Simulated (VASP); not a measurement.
# MoS2: single point with PBEsol

Crystal: MoS2.

```
CELL_PARAMETERS angstrom
3.20007 0.00000 0.00000
-1.60004 2.77134 0.00000
0.00000 0.00000 13.27869
ATOMIC_POSITIONS crystal
Mo 0.33333 0.66667 0.25000
Mo 0.66667 0.33333 0.75000
S 0.33333 0.66667 0.62599
S 0.66667 0.33333 0.12599
S 0.33333 0.66667 0.87401
S 0.66667 0.33333 0.37401
```

- Program: VASP 6.6.1
- Task: single point
- Functional: PBEsol
- Potentials or basis: VASP PAW PBE potentials, release 64 (Mo_sv, S)
- Cutoff: 520 eV
- k mesh: 12 × 12 × 4
- Occupations: methfessel-paxton, width 0.169 eV
- Spin: no spin polarisation
- Dipole correction: no
- Further INCAR settings: ALGO = Normal; EDIFF = 1e-06; NBANDS = 35

```json
{
  "Pressure": "-11.8 GPa",
  "Largest force": "1.759 eV/Å",
  "Band gap on the k mesh": "1.14 eV (least direct gap 1.70 eV)"
}
```

Forces on the atoms (eV/Å):
```
Mo   0.000  0.000  0.000
Mo   0.000  0.000  0.000
S    0.000  0.000  1.759
S    0.000  0.000  1.759
S    0.000  0.000 -1.759
S    0.000  0.000 -1.759
```

Stress tensor (GPa, compression positive):
```
 -9.45   0.00   0.00
  0.00  -9.45   0.00
  0.00   0.00 -16.37
```

Levels at points of the mesh, in eV from the valence-band top:
```
           k point  band 24  band 25  band 26  band 27  band 28  band 29
(0.00, 0.00, 0.00)    -1.27    -0.83     0.00     2.43     2.43     2.45
(0.50, 0.00, 0.00)    -0.92    -0.90    -0.87     2.02     2.04     2.30
(0.00, 0.00, 0.50)    -1.39    -0.24    -0.24     2.44     2.44     2.44
(0.50, 0.00, 0.50)    -0.98    -0.88    -0.88     2.03     2.03     2.42
```

Run time: 7.7 min on 1 thread of Intel Xeon 8259CL, with other jobs on the host, peak memory 0.35 GiB.

Caveat: the stress differs along the axes, from -16 to -9 GPa; the PAW data sets were made with another functional, which shifts forces and pressure a little; this functional lacks dispersion, which binds layers or chains, so the pressure and a relaxed spacing across them are unreliable. As with any semilocal functional, this PBEsol gap is likely too small.
